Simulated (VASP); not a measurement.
# AlGaSb2 (P-4m2) in VASP: single point with PBEsol

Aim: the single point of AlGaSb2 with PBEsol.

Program: VASP 6.6.1. These are calculated values, not measurements. Logs are shortened: lines on timing, memory, paths and dates and some standing lists are left out, and cuts for length are marked.

### Step 1. The cell of the first run

The structure is tetragonal, space group P-4m2 (No. 115). Conventional cell: a = 4.354 Å, b = 4.354 Å, c = 6.102 Å, α = 90.00°, β = 90.00°, γ = 90.00°. Within 3.5 Å of Ga (site symmetry -4m2) lie 4 Sb at 2.65 Å. Within 3.5 Å of Sb (site symmetry 2mm) lie 2 Ga at 2.65 Å and 2 Al at 2.66 Å. Al (site symmetry -4m2) has 4 Sb at 2.66 Å within 3.5 Å.

### Step 2. Single point, PBEsol

File INCAR:

```
PREC = Accurate
ENCUT = 400
EDIFF = 1E-6
ISMEAR = -1
SIGMA = 0.05
LREAL = F
LASPH = T
NELM = 120
ALGO = Normal
ISIF = 2
LWAVE = F
LCHARG = T
GGA = PS
LELF = T
LVHAR = T
NBANDS = 21
GGA_COMPAT = F
```

File KPOINTS:

```
Automatic mesh
0
Gamma
  6 6 4
```

File POSCAR:

```
AlGaSb2
1.0
    3.0786230000      3.0786230000      0.0000000000
   -3.0786230000      3.0786230000      0.0000000000
    0.0000000000      0.0000000000      6.1018886396
Ga Sb Al
1 2 1
Direct
    0.0000000000      0.0000000000      0.9984470000
    0.5000000000      0.0000000000      0.2471130000
    0.0000000000      0.5000000000      0.7497510000
    0.5000000000      0.5000000000      0.4984180000
```

Potentials or basis: VASP PAW PBE potentials, release 64 (Ga_d, Sb, Al).

Run with:

```console
cat potpaw_PBE.64/Ga_d/POTCAR potpaw_PBE.64/Sb/POTCAR potpaw_PBE.64/Al/POTCAR > POTCAR
mpirun -np 1 vasp_std > vasp.out
```

OUTCAR:

```text
PREC = Accurate
   ENCUT = 400
   EDIFF = 1E-6
   ISMEAR = -1
   LREAL = F
   LASPH = T
   NELM = 120
   ISIF = 2
   GGA = PS

 ion  position               nearest neighbor table
   1  0.000  0.000  0.998-   2 2.65   2 2.65   3 2.65   3 2.65
   2  0.500  0.000  0.247-   1 2.65   1 2.65   4 2.66   4 2.66
   3  0.000  0.500  0.750-   1 2.65   1 2.65   4 2.66   4 2.66
   4  0.500  0.500  0.498-   2 2.66   2 2.66   3 2.66   3 2.66

  LATTYP: Found a simple tetragonal cell.
 ALAT       =     4.3538304000
 C/A-ratio  =     1.4014989283

  Lattice vectors:

 A1 = (   3.0786230000,   3.0786230000,   0.0000000000)
 A2 = (  -3.0786230000,   3.0786230000,   0.0000000000)
 A3 = (   0.0000000000,   0.0000000000,   6.1018886396)

Analysis of symmetry for initial positions (statically):
=====================================================================
 Subroutine PRICEL returns:
 Original cell was already a primitive cell.

 Routine SETGRP: Setting up the symmetry group for a
 simple tetragonal supercell.

 Subroutine GETGRP returns: Found  4 space group operations
 (whereof  4 operations were pure point group operations)
 out of a pool of 16 trial point group operations.

The static configuration has the point symmetry C_2v.

Analysis of symmetry for dynamics (positions and initial velocities):
=====================================================================
 Subroutine PRICEL returns:
 Original cell was already a primitive cell.

 Routine SETGRP: Setting up the symmetry group for a
 simple tetragonal supercell.

 Subroutine GETGRP returns: Found  4 space group operations
 (whereof  4 operations were pure point group operations)
 out of a pool of 16 trial point group operations.

The dynamic configuration has the point symmetry C_2v.

 Subroutine INISYM returns: Found  4 space group operations
 (whereof  4 operations are pure point group operations),
 and found     1 'primitive' translations

----------------------------------------------------------------------------------------

                                     Primitive cell

  volume of cell :     115.6664

  direct lattice vectors                    reciprocal lattice vectors
[... 86 lines left out ...]
   LNONCOLLINEAR =      F non collinear calculations
   LSORBIT =      F    spin-orbit coupling
   LASPH  =      T    aspherical Exc in radial PAW
   ENCUT  =  400.0 eV  29.40 Ry    5.42 a.u.   7.10  7.10  9.95*2*pi/ulx,y,z
   NELM   =    120;   NELMIN=  2; NELMDL= -5     # of ELM steps
   EDIFF  = 0.1E-05   stopping-criterion for ELM
   LREAL  =      F    real-space projection
   EDIFFG = 0.1E-04   stopping-criterion for IOM
   NSW    =      0    number of steps for IOM
   IBRION =     -1    ionic relax: 0-MD 1-quasi-New 2-CG
   NFREE  =      0    steps in history (QN), initial steepest desc. (CG)
   ISIF   =      2    stress and relaxation
   ISYM   =      2    0-nonsym 1-usesym 2-fastsym
   POTIM  = 0.5000    time-step for ionic-motion
   TEBEG  =    0.0;   TEEND  =   0.0 temperature during run
   PSTRESS=    0.0 pullay stress
   NELECT =      26.0000    total number of electrons
   NUPDOWN=      -1.0000    fix difference up-down
   EMIN   =  10.00;   EMAX   =-10.00  energy-range for DOS
   EFERMI =   0.00;   METHOD = LEGACY
   ISMEAR =    -1;   SIGMA  =   0.05  broadening in eV -4-tet -1-fermi 0-gaus
   EFERMI_NEDOS =   21; number of points for ismear=-14 and -15
   IALGO  =     38    algorithm
   IMIX   =      4    mixing-type and parameters
     AMIX     =   0.40;   BMIX     =  1.00
     AMIX_MAG =   1.60;   BMIX_MAG =  1.00
  volume/ion in A,a.u.               =      28.92       195.14
  Fermi-wavevector in a.u.,A,eV,Ry     =   0.995398  1.881030 13.480891  0.990818
  Thomas-Fermi vector in A             =   2.127416
   LORBIT       =      0    0 simple, 1 ext, 2 COOP (PROOUT), +10 PAW based schemes
   GGA     = PS    functional components
   LHFCALC =     F    Hartree Fock is set to
   AEXX    =    0.0000 exact exchange contribution
   IVDW    =     0    specifies the selected vdW correction
   LEPSILON=     F    determine dielectric tensor
   LRPA    =     F    only Hartree local field effects (RPA)
 non-spin polarized calculation
  energy-cutoff  :      400.00
  volume of cell :      115.67
 maximum number of plane-waves:      2120
   NGX = 15   NGY = 15   NGZ = 19

 number of electron      26.0000019 magnetization

 Free energy of the ion-electron system (eV)
  ---------------------------------------------------
  ext. energy  EPLUGINS =         0.00000000
  ---------------------------------------------------
  free energy    TOTEN  =       -16.98852713 eV

  energy without entropy =      -16.98818240  energy(sigma->0) =      -16.98835477

 E-fermi :   4.8711     XC(G=0):  -9.0093

 val. band max:        4.6714647500   @ k =   0.0000   0.0000   0.0000
 cond. band min:       5.0613777560   @ k =   0.0000   0.5000   0.5000
 fundamental gap:      0.3899130060
 Fermi energy:         4.8711323682

 k-point     1 :       0.0000    0.0000    0.0000
  band No.  band energies     occupation
      1     -10.2044      2.00000
      2     -10.1727      2.00000
      3     -10.1727      2.00000
      4     -10.1425      2.00000
      5     -10.1302      2.00000
      6      -6.4406      2.00000
[... 565 lines left out ...]
     20       9.3852      0.00000
     21      11.1165      0.00000

 [... further k-points ...]

------------------------ aborting loop because EDIFF is reached ----------------------------------------

  FORCE on cell =-STRESS in cart. coord.  units (eV):
  Direction    XX          YY          ZZ          XY          YZ          ZX
  --------------------------------------------------------------------------------------
  -------------------------------------------------------------------------------------
  Total       -0.0282508     -0.0282508      0.1099118     -0.0000229      0.0000000      0.0000000
  in kB       -0.3913224     -0.3913224      1.5224657     -0.0003167      0.0000000      0.0000000
  external PRESSURE =       0.2466070 kB  Pullay stress =       0.0000000 kB

 VOLUME and BASIS-vectors are now :
 -----------------------------------------------------------------------------
  energy-cutoff  :      400.00
  volume of cell :      115.67
      direct lattice vectors                 reciprocal lattice vectors
     3.078623000  3.078623000  0.000000000     0.162410272  0.162410272  0.000000000
    -3.078623000  3.078623000  0.000000000    -0.162410272  0.162410272  0.000000000
     0.000000000  0.000000000  6.101888640     0.000000000  0.000000000  0.163883686

 POSITION                                       TOTAL-FORCE (eV/Angst)
 -----------------------------------------------------------------------------------
      0.00000      0.00000      6.09241         0.000000     -0.000000     -0.001063
      1.53931      1.53931      1.50786        -0.000000      0.000000     -0.022921
     -1.53931      1.53931      4.57490        -0.000000      0.000000      0.022975
      0.00000      3.07862      3.04129        -0.000000      0.000000      0.001009
 -----------------------------------------------------------------------------------
    total drift:                               -0.000000     -0.000000     -0.000246

  FREE ENERGIE OF THE ION-ELECTRON SYSTEM (eV)
  ---------------------------------------------------
  free  energy   TOTEN  =       -16.9885271338 eV

  energy  without entropy=      -16.9881824026  energy(sigma->0) =      -16.98835477
```

OSZICAR:

```text
N       E                     dE             d eps       ncg     rms          rms(c)
DAV:   1     0.117057078746E+03    0.11706E+03   -0.96580E+03  2045   0.106E+03
DAV:   2    -0.581770328602E+01   -0.12287E+03   -0.11842E+03  2239   0.251E+02
DAV:   3    -0.169154073888E+02   -0.11098E+02   -0.10977E+02  2372   0.704E+01
DAV:   4    -0.172034620787E+02   -0.28805E+00   -0.28762E+00  2443   0.126E+01
DAV:   5    -0.172121865170E+02   -0.87244E-02   -0.87237E-02  2655   0.200E+00    0.459E+00
DAV:   6    -0.170462183573E+02    0.16597E+00   -0.17460E-01  2836   0.506E+00    0.275E+00
DAV:   7    -0.169880602228E+02    0.58158E-01   -0.14589E-01  2307   0.216E+00    0.511E-01
DAV:   8    -0.169881186575E+02   -0.58435E-04   -0.12327E-02  2427   0.123E+00    0.174E-01
DAV:   9    -0.169884856094E+02   -0.36695E-03   -0.15469E-03  2207   0.294E-01    0.501E-02
DAV:  10    -0.169884866552E+02   -0.10458E-05   -0.93648E-05  2627   0.715E-02    0.208E-02
DAV:  11    -0.169885247058E+02   -0.38051E-04   -0.32782E-05  2194   0.285E-02    0.112E-02
DAV:  12    -0.169885269277E+02   -0.22219E-05   -0.25158E-06  2374   0.986E-03    0.291E-03
DAV:  13    -0.169885271338E+02   -0.20603E-06   -0.62271E-07  1730   0.517E-03
   1 F= -.16988527E+02 E0= -.16988355E+02  d E =-.344731E-03
```

Wall time 64 s (1 thread of Intel Xeon (Emerald Rapids), shared host); peak memory 0.23 GiB.

What came out:

```yaml
Free_energy: -16.9885 eV
Pressure: 0.0 GPa
Largest_force: 0.023 eV/Å
Band_gap_on_the_k_mesh: 0.39 eV (least direct gap 0.48 eV)
```

Forces on the atoms (eV/Å):
```
Ga   0.000  0.000 -0.001
Sb   0.000  0.000 -0.023
Sb   0.000  0.000  0.023
Al   0.000  0.000  0.001
```

Stress tensor (GPa, compression positive):
```
-0.04  0.00  0.00
 0.00 -0.04  0.00
 0.00  0.00  0.15
```

Levels at points of the mesh, in eV from the valence-band top:
```csv
k point,band 9,band 10,band 11,band 12,band 13,band 14,band 15,band 16,band 17,band 18
"(0.00, 0.00, 0.00)",-2.43,-2.43,-0.02,-0.02,0.00,0.48,1.14,1.34,2.90,2.92
"(0.50, 0.00, 0.00)",-4.63,-3.02,-3.00,-1.14,-1.14,2.04,2.30,4.56,4.64,4.64
"(0.00, 0.50, 0.00)",-4.63,-3.02,-3.00,-1.14,-1.14,2.04,2.30,4.56,4.64,4.64
"(0.50, 0.50, 0.00)",-5.67,-2.38,-2.38,-2.37,-2.36,0.79,1.15,1.15,1.47,8.51
"(0.00, 0.00, 0.50)",-3.22,-1.64,-1.64,-1.48,-1.48,1.15,1.58,2.80,2.88,5.28
"(0.50, 0.00, 0.50)",-5.62,-1.08,-1.05,-1.04,-0.97,0.39,1.23,3.59,3.60,3.72
"(0.00, 0.50, 0.50)",-5.62,-1.08,-1.05,-1.04,-0.97,0.39,1.23,3.59,3.60,3.72
"(0.50, 0.50, 0.50)",-5.45,-3.26,-3.18,-2.96,-2.96,3.87,4.01,4.01,4.30,4.54
```

Caveat: semilocal functionals underestimate gaps, and a narrow one can read as zero; the PAW data sets were made with another functional, which shifts forces and pressure a little; spin-orbit coupling is left out, which moves the levels of the heavy elements. A k mesh can miss the band edges.
